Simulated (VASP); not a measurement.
# TaWSeS3 (an interface model) in VASP: single point with PBEsol+D4

Aim: the single point of TaWSeS3 (an interface model) with PBEsol+D4.

Everything below comes from runs of VASP 6.6.1. Logs are shortened: lines on timing, memory, paths and dates and some standing lists are left out, and cuts for length are marked.

### 1 The cell of the first run

The cell holds layers of an interface, 6 atoms: a = 3.238 Å, b = 3.238 Å, c = 24.520 Å, α = 90.00°, β = 90.00°, γ = 120.00°.

### 2 Single point, PBEsol+D4

The input, INCAR:

```
SYSTEM = TaWSeS3
  PREC = Accurate
  ENCUT = 400
  EDIFF = 1E-6
  ISMEAR = 0
  SIGMA = 0.04
  LREAL = .FALSE.
  LASPH = .TRUE.
  NELM = 120
  ALGO = Normal
  ISIF = 2
  LWAVE = .FALSE.
  LCHARG = .FALSE.
  LDIPOL = .TRUE.
  IDIPOL = 3
  DIPOL = 0.5 0.5 0.499
  GGA = PS
  IVDW = 13
  NBANDS = 34
  GGA_COMPAT = .FALSE.
  NELMDL = -8
```

The input, KPOINTS:

```
regular mesh
0
G
  12 12 1
  0 0 0
```

The input, POSCAR:

```
TaWSeS3
1.0
    3.2376258951      0.0000000000      0.0000000000
   -1.6188129476      2.8038662731      0.0000000000
    0.0000000000      0.0000000000     24.5200000000
S Ta W Se
3 1 1 1
Direct
    0.6666666667      0.3333333333      0.3134689276
    0.6666666667      0.3333333333      0.4419803749
    0.3333333333      0.6666666667      0.5554881282
    0.3333333333      0.6666666667      0.3778221937
    0.0000000000      0.0000000000      0.6172077130
    0.3333333333      0.6666666667      0.6862838862
```

Potentials or basis: VASP PAW PBE potentials, release 64 (S, Ta_pv, W_sv, Se).

On the command line:

```sh
$ cat potpaw_PBE.64/S/POTCAR potpaw_PBE.64/Ta_pv/POTCAR potpaw_PBE.64/W_sv/POTCAR potpaw_PBE.64/Se/POTCAR > POTCAR
$ mpirun -np 1 vasp_std > vasp.out
```

OUTCAR:

```text
SYSTEM = TaWSeS3
   PREC = Accurate
   ENCUT = 400
   EDIFF = 1E-6
   ISMEAR = 0
   LREAL = .FALSE.
   LASPH = .TRUE.
   NELM = 120
   ISIF = 2
   GGA = PS
   IVDW = 13
   NELMDL = -8

 ion  position               nearest neighbor table
   1  0.667  0.333  0.313-   4 2.45   4 2.45   4 2.45
   2  0.667  0.333  0.442-   4 2.44   4 2.44   4 2.44
   3  0.333  0.667  0.555-   5 2.41   5 2.41   5 2.41
   4  0.333  0.667  0.378-   2 2.44   2 2.44   2 2.44   1 2.45   1 2.45   1 2.45
   5  0.000  0.000  0.617-   3 2.41   3 2.41   3 2.41   6 2.52   6 2.52   6 2.52
   6  0.333  0.667  0.686-   5 2.52   5 2.52   5 2.52

  LATTYP: Found a hexagonal cell.
 ALAT       =     3.2376258951
 C/A-ratio  =     7.5734506686

  Lattice vectors:

 A1 = (   3.2376258951,   0.0000000000,   0.0000000000)
 A2 = (  -1.6188129476,   2.8038662731,   0.0000000000)
 A3 = (   0.0000000000,   0.0000000000,  24.5200000000)

Analysis of symmetry for initial positions (statically):
=====================================================================
 Subroutine PRICEL returns:
 Original cell was already a primitive cell.

 Routine SETGRP: Setting up the symmetry group for a
 hexagonal supercell.

 Subroutine GETGRP returns: Found  6 space group operations
 (whereof  6 operations were pure point group operations)
 out of a pool of 24 trial point group operations.

The static configuration has the point symmetry C_3v.

Analysis of symmetry for dynamics (positions and initial velocities):
=====================================================================
 Subroutine PRICEL returns:
 Original cell was already a primitive cell.

 Routine SETGRP: Setting up the symmetry group for a
 hexagonal supercell.

 Subroutine GETGRP returns: Found  6 space group operations
 (whereof  6 operations were pure point group operations)
 out of a pool of 24 trial point group operations.

The dynamic configuration has the point symmetry C_3v.

 Subroutine INISYM returns: Found  6 space group operations
 (whereof  6 operations are pure point group operations),
 and found     1 'primitive' translations

----------------------------------------------------------------------------------------

                                     Primitive cell

  volume of cell :     222.5894

  direct lattice vectors                    reciprocal lattice vectors
     3.237625895  0.000000000  0.000000000     0.308868298  0.178325195  0.000000000
    -1.618812948  2.803866273  0.000000000     0.000000000  0.356650390  0.000000000
     0.000000000  0.000000000 24.520000000     0.000000000  0.000000000  0.040783034

  length of vectors
     3.237625895  3.237625895 24.520000000     0.356650390  0.356650390  0.040783034

  position of ions in fractional coordinates (direct lattice)
     0.666666667  0.333333333  0.313468928
     0.666666667  0.333333333  0.441980375
     0.333333333  0.666666667  0.555488128
     0.333333333  0.666666667  0.377822194
     0.000000000  0.000000000  0.617207713
     0.333333333  0.666666667  0.686283886

  ion indices of the primitive-cell ions
   primitive index   ion index
                 1           1
                 2           2
                 3           3
                 4           4
                 5           5
                 6           6

----------------------------------------------------------------------------------------

 KPOINTS: regular mesh

Automatic generation of k-mesh.
 Grid dimensions read from file:
 generate k-points for:   12   12    1

 Generating k-lattice:

  Cartesian coordinates                     Fractional coordinates (reciprocal lattice)
     0.025739025  0.014860433  0.000000000     0.083333333  0.000000000  0.000000000
     0.000000000  0.029720866  0.000000000     0.000000000  0.083333333  0.000000000
     0.000000000  0.000000000  0.040783034     0.000000000  0.000000000  1.000000000

  Length of vectors
     0.029720866  0.029720866  0.040783034

  Shift w.r.t. Gamma in fractional coordinates (k-lattice)
     0.000000000  0.000000000  0.000000000

 Subroutine IBZKPT returns following result:
 ===========================================

 Found     19 irreducible k-points:

 Following reciprocal coordinates:
            Coordinates               Weight
  0.000000  0.000000  0.000000      1.000000
  0.083333  0.000000  0.000000      6.000000
  0.166667  0.000000  0.000000      6.000000
  0.250000  0.000000  0.000000      6.000000
  0.333333  0.000000  0.000000      6.000000
  0.416667  0.000000  0.000000      6.000000
[... 11 lines left out ...]
  0.333333  0.250000  0.000000     12.000000
  0.333333  0.333333  0.000000      2.000000
   k-points           NKPTS =     19   k-points in BZ     NKDIM =     19   number of bands    NBANDS=     34
   number of dos      NEDOS =    301   number of ions     NIONS =      6
   total plane-waves  NPLWV =  92160
   dimension x,y,z NGX =    24 NGY =   24 NGZ =  160
   dimension x,y,z NGXF=    48 NGYF=   48 NGZF=  320
   ions per type =               3   1   1   1
   NGX,Y,Z   is equivalent  to a cutoff of  12.32, 12.32, 10.85 a.u.
   NGXF,Y,Z  is equivalent  to a cutoff of  24.65, 24.65, 21.70 a.u.
 SYSTEM =  TaWSeS3
   PREC   = accura    normal or accurate (medium, high low for compatibility)
   ISTART =      0    job   : 0-new  1-cont  2-samecut
   ICHARG =      2    charge: 1-file 2-atom 10-const
   ISPIN  =      1    spin polarized calculation?
   LNONCOLLINEAR =      F non collinear calculations
   LSORBIT =      F    spin-orbit coupling
   LASPH  =      T    aspherical Exc in radial PAW
   ENCUT  =  400.0 eV  29.40 Ry    5.42 a.u.   5.28  5.28 39.99*2*pi/ulx,y,z
   NELM   =    120;   NELMIN=  2; NELMDL= -8     # of ELM steps
   EDIFF  = 0.1E-05   stopping-criterion for ELM
   LREAL  =      F    real-space projection
   EDIFFG = 0.1E-04   stopping-criterion for IOM
   NSW    =      0    number of steps for IOM
   IBRION =     -1    ionic relax: 0-MD 1-quasi-New 2-CG
   NFREE  =      0    steps in history (QN), initial steepest desc. (CG)
   ISIF   =      2    stress and relaxation
   ISYM   =      2    0-nonsym 1-usesym 2-fastsym
   POTIM  = 0.5000    time-step for ionic-motion
   TEBEG  =    0.0;   TEEND  =   0.0 temperature during run
   PSTRESS=    0.0 pullay stress
   NELECT =      49.0000    total number of electrons
   NUPDOWN=      -1.0000    fix difference up-down
   EMIN   =  10.00;   EMAX   =-10.00  energy-range for DOS
   EFERMI =   0.00;   METHOD = LEGACY
   ISMEAR =     0;   SIGMA  =   0.04  broadening in eV -4-tet -1-fermi 0-gaus
   EFERMI_NEDOS =   21; number of points for ismear=-14 and -15
   IALGO  =     38    algorithm
   IMIX   =      4    mixing-type and parameters
     AMIX     =   0.40;   BMIX     =  1.00
     AMIX_MAG =   1.60;   BMIX_MAG =  1.00
  volume/ion in A,a.u.               =      37.10       250.35
  Fermi-wavevector in a.u.,A,eV,Ry     =   0.988489  1.867974 13.294408  0.977111
  Thomas-Fermi vector in A             =   2.120020
   LORBIT       =      0    0 simple, 1 ext, 2 COOP (PROOUT), +10 PAW based schemes
   GGA     = PS    functional components
   LHFCALC =     F    Hartree Fock is set to
   AEXX    =    0.0000 exact exchange contribution
   IVDW    =    13    specifies the selected vdW correction
   LEPSILON=     F    determine dielectric tensor
   LRPA    =     F    only Hartree local field effects (RPA)
 non-spin polarized calculation
 Gauss-broadening in eV      SIGMA  =   0.04
  energy-cutoff  :      400.00
  volume of cell :      222.59
 maximum number of plane-waves:      4069
 NGX is ok and might be reduce to    24
   NGX = 11   NGY = 11   NGZ = 79

 dipolmoment           0.000000      0.000000      0.118570 electrons x Angstroem

 number of electron      49.0000007 magnetization

 dipolmoment           0.000000      0.000000     -0.052005 electrons x Angstroem

 Free energy of the ion-electron system (eV)
  ---------------------------------------------------
  ext. energy  EPLUGINS =         0.00000000
  ---------------------------------------------------
  free energy    TOTEN  =       -48.79971722 eV

  energy without entropy =      -48.79792182  energy(sigma->0) =      -48.79881952

 E-fermi :   0.1526     XC(G=0):  -5.8894

 val. band max:        0.1197906972   @ k =   0.2500   0.0000   0.0000
 cond. band min:       0.1686055495   @ k =   0.0000   0.0000   0.0000
 fundamental gap:      0.0488148523
 Fermi energy:         0.1525714022

 k-point     1 :       0.0000    0.0000    0.0000
  band No.  band energies     occupation
      1     -73.9623      2.00000
      2     -38.2221      2.00000
      3     -38.0719      2.00000
      4     -38.0719      2.00000
      5     -34.0479      2.00000
      6     -33.8709      2.00000
[... 26 lines left out ...]
     33       3.7856      0.00000
     34       4.5463      0.00000

 k-point     2 :       0.0833    0.0000    0.0000
  band No.  band energies     occupation
      1     -73.9614      2.00000
      2     -38.2185      2.00000
      3     -38.0912      2.00000
      4     -38.0764      2.00000
      5     -34.0425      2.00000
      6     -33.8994      2.00000
[... 26 lines left out ...]
     33       3.9773      0.00000
     34       4.7991      0.00000

 k-point     3 :       0.1667    0.0000    0.0000
  band No.  band energies     occupation
      1     -73.9590      2.00000
      2     -38.2088      2.00000
      3     -38.1435      2.00000
      4     -38.0886      2.00000
      5     -34.0276      2.00000
      6     -33.9764      2.00000
[... 26 lines left out ...]
     33       4.5116      0.00000
     34       5.2472      0.00000

 k-point     4 :       0.2500    0.0000    0.0000
  band No.  band energies     occupation
      1     -73.9557      2.00000
      2     -38.2141      2.00000
      3     -38.1954      2.00000
      4     -38.1053      2.00000
      5     -34.0797      2.00000
      6     -34.0072      2.00000
[... 26 lines left out ...]
     33       5.0759      0.00000
     34       5.8443      0.00000

 k-point     5 :       0.3333    0.0000    0.0000
  band No.  band energies     occupation
      1     -73.9524      2.00000
      2     -38.2838      2.00000
      3     -38.1821      2.00000
      4     -38.1219      2.00000
      5     -34.1811      2.00000
      6     -33.9867      2.00000
[... 436 lines left out ...]
 k-point    17 :       0.2500    0.2500    0.0000
  band No.  band energies     occupation
      1     -73.9491      2.00000
      2     -38.3011      2.00000
      3     -38.1915      2.00000
      4     -38.1688      2.00000
      5     -34.2055      2.00000
      6     -34.0443      2.00000
[... 26 lines left out ...]
     33       6.1882      0.00000
     34       6.6076      0.00000

 k-point    18 :       0.3333    0.2500    0.0000
  band No.  band energies     occupation
      1     -73.9479      2.00000
      2     -38.3046      2.00000
      3     -38.2196      2.00000
      4     -38.1639      2.00000
      5     -34.2104      2.00000
      6     -34.0853      2.00000
[... 26 lines left out ...]
     33       6.1277      0.00000
     34       6.4299      0.00000

 k-point    19 :       0.3333    0.3333    0.0000
  band No.  band energies     occupation
      1     -73.9475      2.00000
      2     -38.2830      2.00000
      3     -38.2530      2.00000
      4     -38.1621      2.00000
      5     -34.1794      2.00000
      6     -34.1335      2.00000
[... 26 lines left out ...]
     33       6.2168      0.00000
     34       6.5294      0.00000

------------------------ aborting loop because EDIFF is reached ----------------------------------------

 vacuum level on the upper side and lower side of the slab       (xc-potential included)        -0.665         0.379

  DFT-D4 for vdW energy calculation

  Edisp (eV):   -1.16758

  FORCE on cell =-STRESS in cart. coord.  units (eV):
  Direction    XX          YY          ZZ          XY          YZ          ZX
  --------------------------------------------------------------------------------------
  -------------------------------------------------------------------------------------
  Total       0.03233     0.03233     0.16842    -0.00000     0.00000    -0.00000
  in kB       0.23269     0.23269     1.21228    -0.00000     0.00000    -0.00000
  external pressure =        0.56 kB  Pullay stress =        0.00 kB

 VOLUME and BASIS-vectors are now :
 -----------------------------------------------------------------------------
  energy-cutoff  :      400.00
  volume of cell :      222.59
      direct lattice vectors                 reciprocal lattice vectors
     3.237625895  0.000000000  0.000000000     0.308868298  0.178325195  0.000000000
    -1.618812948  2.803866273  0.000000000     0.000000000  0.356650390  0.000000000
     0.000000000  0.000000000 24.520000000     0.000000000  0.000000000  0.040783034

 POSITION                                       TOTAL-FORCE (eV/Angst)
 -----------------------------------------------------------------------------------
      1.61881      0.93462      7.68626        -0.000000      0.000000     -0.022579
      1.61881      0.93462     10.83736        -0.000000     -0.000000      0.020955
     -0.00000      1.86924     13.62057        -0.000000      0.000000     -0.016918
     -0.00000      1.86924      9.26420        -0.000000      0.000000     -0.004169
      0.00000      0.00000     15.13393         0.000000      0.000000     -0.035814
     -0.00000      1.86924     16.82768         0.000000     -0.000000      0.058525
 -----------------------------------------------------------------------------------
    total drift:                                0.000000      0.000000      0.000075

  FREE ENERGIE OF THE ION-ELECTRON SYSTEM (eV)
  ---------------------------------------------------
  free  energy   TOTEN  =       -49.9672984309 eV

  energy  without entropy=      -49.9655030338  energy(sigma->0) =      -49.96640073

 vacuum level on the upper side and lower side of the slab         5.033         6.084
```

It took 4.9 min on 1 thread of Intel Xeon 8259CL, shared host; peak memory 0.36 GiB.

Results:

```yaml
Free_energy: -49.9673 eV
Largest_force: 0.059 eV/Å
Band_gap_on_the_k_mesh: zero (an odd number of electrons rules out a gap without spin polarisation)
Dispersion_energy_per_atom: -0.195 eV
```

Forces in eV/Å, atoms in the order of the input:
```
S    0.000  0.000 -0.023
S    0.000  0.000  0.021
S    0.000  0.000 -0.017
Ta   0.000  0.000 -0.004
W    0.000  0.000 -0.036
Se   0.000  0.000  0.059
```

Caveat: the PAW data sets were made with another functional, which shifts forces and pressure a little; spin-orbit coupling is left out, which moves the levels of the heavy elements; an odd number of electrons without spin polarisation forces a metal; a magnetic or distorted state may lie lower.

The gap in the log of VASP goes by the Fermi energy; the results here count the filled bands.